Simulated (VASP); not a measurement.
Here is a VASP 6.6.1 calculation.

INCAR

```
SYSTEM = SiSn6O16
PREC = Accurate
ENCUT = 520
EDIFF = 1E-6
ISMEAR = -1
SIGMA = 0.01
LREAL = .False.
LASPH = .True.
NELM = 120
ALGO = Normal
ISIF = 2
LWAVE = .False.
LCHARG = .True.
GGA = PE
LELF = .True.
LVHAR = .True.
NBANDS = 109
NELECT = 188.0
GGA_COMPAT = .False.
```

File KPOINTS:

```
regular mesh
0
Gamma
  1 1 1
  0 0 0
```

File POSCAR:

```
SiSn6O16
1.0
    4.8274600300      4.8274600300      0.0000000000
   -4.8274600300      4.8274600300      0.0000000000
    0.0000000000      0.0000000000      6.4759066800
Sn Si O
6 1 16
Direct
   -0.0461776998      0.5010492029      0.2409938989
    0.4806028399     -0.0107572097      0.2529863509
   -0.0394628850     -0.0841246737      0.0200637542
    0.2660666255      0.4610378928      0.7555652423
    0.4469783254     -0.0061752971      0.7505537433
   -0.0379420024      0.0970911198      0.5062105064
    0.3999663359      0.4878282752      0.2565276311
   -0.0229071809      0.8031966036      0.3098012524
    0.5236566402      0.2916895202      0.2285366472
   -0.0331485914      0.1750764366      0.1940492756
    0.5288059319      0.6827645345      0.2738377941
    0.2748967349     -0.0488323049      0.0209871770
    0.8819999489      0.6125164127     -0.0269261138
    0.2376478506      0.5078622060      0.0697659837
    0.6588646991     -0.0321038391     -0.0032329064
   -0.0196023373      0.8874887567      0.7194221953
    0.4914696311      0.2810569102      0.7810995819
    0.0773828261      0.2466550717      0.7709389969
    0.4099156674      0.7054447844      0.7091975266
    0.2770814241      0.0433317933      0.4789150235
    0.8446511156      0.3896236299      0.4917228054
    0.2300560736      0.4698453195      0.4354435818
    0.6607093544      0.0047797392      0.5087035936
```

Potentials or basis: VASP PAW PBE potentials, release 64 (Sn_d, Si, O).

The run is started by

```bash
$ cat potpaw_PBE.64/Sn_d/POTCAR potpaw_PBE.64/Si/POTCAR potpaw_PBE.64/O/POTCAR > POTCAR
$ mpirun -np 1 vasp_gam > vasp.out
```

Problem. Estimate the largest force.

Solution. 0.111 eV/Å.

Forces in eV/Å, atoms in the order of the input:
```
Sn   0.012 -0.016  0.005
Sn   0.018  0.013 -0.003
Sn  -0.010  0.030 -0.011
Sn  -0.065  0.002  0.001
Sn   0.002  0.017  0.010
Sn   0.021 -0.028 -0.013
Si   0.003  0.037 -0.105
O   -0.012  0.015  0.067
O    0.021  0.008  0.029
O   -0.014  0.029 -0.021
O    0.006  0.039 -0.019
O   -0.011 -0.029  0.003
O    0.007 -0.051 -0.091
O   -0.038  0.020  0.024
O    0.009  0.022 -0.018
O    0.065 -0.031 -0.015
O    0.025  0.039  0.049
O    0.009 -0.081  0.036
O    0.022  0.027 -0.015
O   -0.038 -0.017 -0.002
O   -0.037 -0.043  0.088
O   -0.012 -0.029 -0.005
O    0.017  0.028  0.007
```

Caveat: the k points lie up to 0.97 Å⁻¹ apart, too coarse for converged energies, forces and pressures; the cell carries a net charge on a neutralising background, which shifts energy and pressure.

Run time: the PBE single point behind this (23 atoms in its input) needed 79 s of wall time on one MPI rank of Intel Xeon 8481C. The host was shared with other jobs, which can slow a run.
